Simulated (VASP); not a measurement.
Here is a VASP 6.6.1 calculation.

Contents of INCAR:

```
PREC = Accurate
ENCUT = 500
EDIFF = 1E-6
ISMEAR = 0
SIGMA = 0.02
LREAL = F
LASPH = T
NELM = 120
ALGO = Normal
ISIF = 2
LWAVE = F
LCHARG = F
GGA = PE
NBANDS = 16
GGA_COMPAT = F
```

KPOINTS

```
regular mesh
0
Gamma
  8 8 8
```

Contents of POSCAR:

```
AgI
1.0
    0.0000000000      3.3912047000      3.3912047000
    3.3912047000      0.0000000000      3.3912047000
    3.3912047000      3.3912047000      0.0000000000
Ag I
1 1
Direct
    0.0000000000      0.0000000000      0.0000000000
    0.7500000000      0.7500000000      0.7500000000
```

Potentials or basis: VASP PAW PBE potentials, release 64 (Ag, I).

Run with:

```sh
$ cat potpaw_PBE.64/Ag/POTCAR potpaw_PBE.64/I/POTCAR > POTCAR
$ mpirun -np 1 vasp_std > vasp.out
```

Problem. What does it give for the pressure?

Solution. -1.5 GPa.

Problem. What does it give for the band gap on the k mesh?

Solution. 1.35 eV.

Caveat: the cell differs from its parent crystal (strained); spin-orbit coupling is left out, which moves the levels of the heavy elements.

Time and hardware: the PBE single point behind this (2 atoms in its input) needed 23 s (wall time) on one MPI rank of Intel Xeon 8259CL. The host was shared with other jobs.
